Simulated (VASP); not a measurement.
Crystal: NbFe2N3.

```
Nb Fe N
1.0
     2.86931    0.00000    0.00000
     0.00000    4.21393    3.33723
     0.00000   -4.21393    3.33723
Nb Fe N
1 2 3
Cartesian
  1.4347 0.0000 1.4977
  0.0000 -1.7133 3.0889
  0.0000 1.7133 3.0889
  0.0000 0.0000 3.2139
  0.0000 -2.6390 4.5636
  0.0000 2.6390 4.5636
```

| Item | Value |
| --- | --- |
| Program | VASP 6.6.1 |
| Task | relaxation of cell and atoms |
| Functional | PBE |
| Potentials or basis | VASP PAW PBE potentials, release 64 (Nb_sv, Fe, N) |
| Cutoff | 600 eV |
| k mesh | 6 × 4 × 4 |
| Occupations | gaussian, width 0.1 eV |
| Spin | no spin polarisation |

At the start: pressure 1.5 GPa; volume 13.45 Å³/atom.

**Question.** How do energy, volume and symmetry change on relaxing?

**Answer.** Over 24 steps the energy falls by 3.5 meV/atom and the volume is 13.38 Å³/atom (-0.5 %); space group Amm2 (No. 38, to 0.05 Å).

Step by step:
| step | energy change (eV) | largest force (eV/Å) | pressure (GPa) | volume (Å³) |
| --- | --- | --- | --- | --- |
| 1 | 0.0000 | 0.3355 | 1.52 | 80.70 |
| 2 | 0.0099 | 0.4087 | -3.20 | 82.20 |
| 3 | -0.0061 | 0.0823 | -0.34 | 81.26 |
| 4 | -0.0083 | 0.0779 | -0.04 | 81.12 |
| 5 | -0.0087 | 0.1238 | 0.16 | 81.03 |
| 6 | -0.0102 | 0.0862 | 0.16 | 81.03 |
| 7 | -0.0108 | 0.1334 | 0.16 | 81.03 |
| 8 | -0.0121 | 0.1147 | 0.05 | 81.10 |
| 9 | -0.0131 | 0.0979 | -0.07 | 81.17 |
| 10 | -0.0135 | 0.1128 | -0.31 | 81.31 |
| 11 | -0.0136 | 0.0943 | -0.25 | 81.28 |
| 12 | -0.0145 | 0.0900 | -0.12 | 81.17 |
| 13 | -0.0164 | 0.0762 | 0.27 | 80.83 |
| 14 | -0.0167 | 0.0976 | 1.03 | 80.17 |
| 15 | -0.0171 | 0.0802 | 0.72 | 80.45 |
| 16 | -0.0176 | 0.0725 | 0.62 | 80.44 |
| 17 | -0.0187 | 0.0663 | 0.30 | 80.44 |
| 18 | -0.0192 | 0.1260 | -0.33 | 80.43 |
| 19 | -0.0193 | 0.1025 | -0.15 | 80.43 |
| 20 | -0.0197 | 0.0946 | -0.11 | 80.40 |
| 21 | -0.0202 | 0.0755 | 0.01 | 80.33 |
| 22 | -0.0202 | 0.0716 | 0.03 | 80.31 |
| 23 | -0.0204 | 0.0635 | 0.02 | 80.31 |
| 24 | -0.0207 | 0.0400 | -0.02 | 80.31 |

Final structure:
```yaml
crystal:
  lattice:
    - [2.85669, 0.00000, 0.00000]
    - [0.00000, 4.08579, 3.44032]
    - [0.00000, -4.08579, 3.44032]
  atoms:
    - { symbol: Nb, position: [0.50000, 0.22680, 0.22680] }
    - { symbol: Fe, position: [0.00000, 0.24974, 0.67212] }
    - { symbol: Fe, position: [0.00000, 0.67212, 0.24974] }
    - { symbol: N, position: [0.00000, 0.47551, 0.47551] }
    - { symbol: N, position: [0.00000, 0.38103, 0.99378] }
    - { symbol: N, position: [0.00000, 0.99378, 0.38103] }
```

Caveat: the k points lie up to 0.37 Å⁻¹ apart in the final cell; the run has no spin polarisation.

Run time: the PBE cell relaxation behind this (6 atoms in its input) took 9.5 min (wall time) on one MPI rank of Intel Xeon 6975P-C (Granite Rapids). Launch command: `mpirun -np 1 vasp_std > vasp.out`. The host was shared with other jobs.
